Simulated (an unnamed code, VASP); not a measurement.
**Two plane-wave programs on Co**

```xyz
2
Lattice="2.4930 0.0000 0.0000 -1.2465 2.1590 0.0000 0.0000 0.0000 4.0369" Properties=species:S:1:pos:R:3 pbc="T T T"
Co    0.0000    1.4394    1.0092
Co    1.2465    0.7197    3.0277
```

Alike in both runs: functional PBE; k mesh 20 × 20 × 11; occupations fermi-dirac, width 0.1 eV; collinear spin.

The unnamed code relaxed the structure, and its values are those at the end. VASP's run is a single point on that final structure, the one shown.

|  | VASP | unnamed code |
| --- | --- | --- |
| version | VASP 6.6.1 | unnamed code |
| potentials or method | VASP PAW PBE potentials, release 64 (Co) | PAW with the unnamed code's default frozen-core files, scalar-relativistic |
| plane-wave cutoff (eV) | 600 | 420 |
| valence electrons in the cell | 18 | 34 |

```tsv
	VASP	unnamed code	unnamed code less VASP
gap on the k mesh at the Fermi level (eV)	none	none	-
pressure (GPa)	-0.8	0.0	+0.81
net moment per atom (μB)	1.60	1.61	+0.007
size of the moment on the site where the two differ most (μB)	1.62	1.68	+0.062
```

Site moments also hang on the region over which each program counts them. A gap of «none» marks a metal or a gap that the smearing closes. The functional is the same, so the differences come from potentials, cutoffs and numerics. VASP's potentials hold 18 valence electrons a cell and the unnamed code's 34, so a difference there can come from the potentials and not from the codes.

How long it took:

|  | unnamed code | VASP |
| --- | --- | --- |
| wall time | 31 s | not given |
| run on | 3 threads | 1 core |
| processor | Arm Neoverse V1 | virtual AMD Turin |
| launch command | `dft run input.yaml --threads 3 --pin off --max-ram 9216MiB --backend cpu --events-out ev --progress --plain --runs-dir out` | `mpirun -np 1 vasp_std > vasp.out` |

Each time is that of a single run on a host shared with other jobs, which can slow it. The unnamed code's time covers its whole relaxation, of 4 steps. The unnamed code was a development build. These times show the scale of the cost.
